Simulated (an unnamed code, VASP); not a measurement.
## One calculation of Cu, two programs

File INCAR:

```
SYSTEM = Cu
PREC = Accurate ; ENCUT = 520
EDIFF = 1E-7 ; ISMEAR = 0
SIGMA = 0.15 ; LREAL = .False.
LASPH = .True. ; NELM = 60
ALGO = Fast ; ISIF = 2
LWAVE = .False. ; LCHARG = .False.
GGA = CA ; NBANDS = 18
```

File KPOINTS:

```
Automatic mesh
0
Gamma
  20 20 18
  0 0 0
```

Contents of POSCAR:

```
Cu
1.0
    1.1988715060     -3.9071941049      0.0000000000
    1.1988715060      3.9071941049      0.0000000000
    0.0000000000      0.0000000000      2.4356971987
Cu
2
Direct
    0.1337548427      0.8662451573      0.2500000000
    0.8662451573      0.1337548427      0.7500000000
```

Input for the unnamed code:

```yaml
crystal:
  lattice:
    - [1.198871506, -3.9071941049, 0.0]
    - [1.198871506, 3.9071941049, 0.0]
    - [0.0, 0.0, 2.4356971987]
  atoms:
    - { symbol: Cu, position: [0.1337548427, 0.8662451573, 0.25] }
    - { symbol: Cu, position: [0.8662451573, 0.1337548427, 0.75] }
basis:
  ecutwfc: 520.0
kpoints:
  mp_grid: { grid: [20, 20, 18] }
hamiltonian:
  xc: lda
  pseudopotentials: { kind: paw, paw: { folder: soft_1 } }
scf:
  occupations: { method: gaussian, width: 0.15 }
output:
  forces: true
  stress: true
  eigenvalues: true
  write_density: true
  write_potential: true
  elf: true
  volumetric_format: npy
```

Alike in both runs: task single point; functional LDA; k mesh 20 × 20 × 18; occupations gaussian, width 0.15 eV; no spin polarisation.

|  | VASP | unnamed code |
| --- | --- | --- |
| version | VASP 6.6.1 | unnamed code |
| potentials or method | VASP PAW LDA potentials, release 64 (Cu) | scalar-relativistic, plane waves, PAW |
| plane-wave cutoff (eV) | 520 | 520 |
| valence electrons in the cell | 22 | 38 |

|  | VASP | unnamed code | unnamed code less VASP |
| --- | --- | --- | --- |
| gap on the k mesh at the Fermi level (eV) | none | none | - |
| pressure (GPa) | 1.0 | 0.0 | -1.01 |
| traceless stress, the component that is largest in VASP (GPa) | -0.21 | -0.07 | +0.135 |
| rms of the force components (eV/Å) | 0.004 | 0.000 | -0.0033 |

The unnamed code warns that its potentials were made for another functional, while VASP's fit it. LDA's correlation is that of Perdew and Zunger in VASP and of Perdew and Wang (1992) in the unnamed code. Atom by atom the forces differ by 0.003 eV/Å (rms over components). A gap of «none» marks a metal or a gap that the smearing closes. VASP's potentials hold 22 valence electrons a cell and the unnamed code's 38, so a difference there can come from the potentials and not from the codes.

Cost of the runs:

- unnamed code: 63 s of wall time on 2 threads of an Arm Neoverse N1, started by `dft run input.yaml --threads 2 --pin off --max-ram 4096MiB --backend cpu --events-out ev --progress --plain --runs-dir out`.

Each time is that of a single run on a host shared with other jobs, which can slow it. A run may also have computed things that aren't shown. The unnamed code was a development build.
